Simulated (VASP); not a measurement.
Wanted: the native input for a VASP 6.6.1 run.

* Task: single point
* Functional: PBE
* Potentials or basis: VASP PAW PBE potentials, release 64 (Pb_d, O)
* Cutoff: 600 eV
* k mesh: 2 × 4 × 4
* Occupations: gaussian, width 0.1 eV
* Spin: no spin polarisation
* Dipole correction: no
* Further INCAR settings: ALGO = Normal; EDIFF = 1e-06; NBANDS = 64

The structure of PbO2 lies in POSCAR:

```
PbO2
1.0
    9.1239108436      0.0000000000      0.0000000000
    0.0000000000      4.8331974679      2.7470357690
    0.0000000000     -4.8331974679      2.7470357690
Pb O
4 8
Direct
    0.9373744102      0.6694207088      0.3396284916
    0.4373744102      0.3396284916      0.6694207088
    0.5626255898      0.6694207088      0.3396284916
    0.0626255898      0.3396284916      0.6694207088
    0.0000000000      0.5975348086      0.5975348086
    0.5394822738      0.0300364254      0.4654358056
    0.2500000000      0.2663706460      0.5835218639
    0.4605177262      0.4654358056      0.0300364254
    0.7500000000      0.5835218639      0.2663706460
    0.0394822738      0.4654358056      0.0300364254
    0.5000000000      0.5975348086      0.5975348086
    0.9605177262      0.0300364254      0.4654358056
```

These files were run (other wordings do the same):

INCAR

```
SYSTEM = PbO2
  ALGO = Normal
  EDIFF = 1E-6
  ENCUT = 600
  GGA = PE
  GGA_COMPAT = .FALSE.
  ISIF = 2
  ISMEAR = 0
  LASPH = .TRUE.
  LCHARG = .FALSE.
  LREAL = .FALSE.
  LWAVE = .FALSE.
  NBANDS = 64
  NELM = 120
  PREC = Accurate
  SIGMA = 0.1
```

KPOINTS

```
k-points
0
G
  2 4 4
  0 0 0
```

Potentials or basis: VASP PAW PBE potentials, release 64 (Pb_d, O).

Launch:

```console
$ cat potpaw_PBE.64/Pb_d/POTCAR potpaw_PBE.64/O/POTCAR > POTCAR
$ mpirun -np 1 vasp_std > vasp.out
```

Results of the run:

```yaml
Pressure: 71.1 GPa
Largest_force: 6.250 eV/Å
Band_gap_on_the_k_mesh: 1.88 eV
```

Caveat: the cell stands under pressure; spin-orbit coupling is left out, which moves the levels of the heavy elements; forces of over 1 eV/Å act on the atoms, so gaps and moduli don't describe the material at rest.

Run time: 11 min on 1 thread of Oxide Virtual Turin-like Processor, with other jobs on the host, peak memory 0.52 GiB.
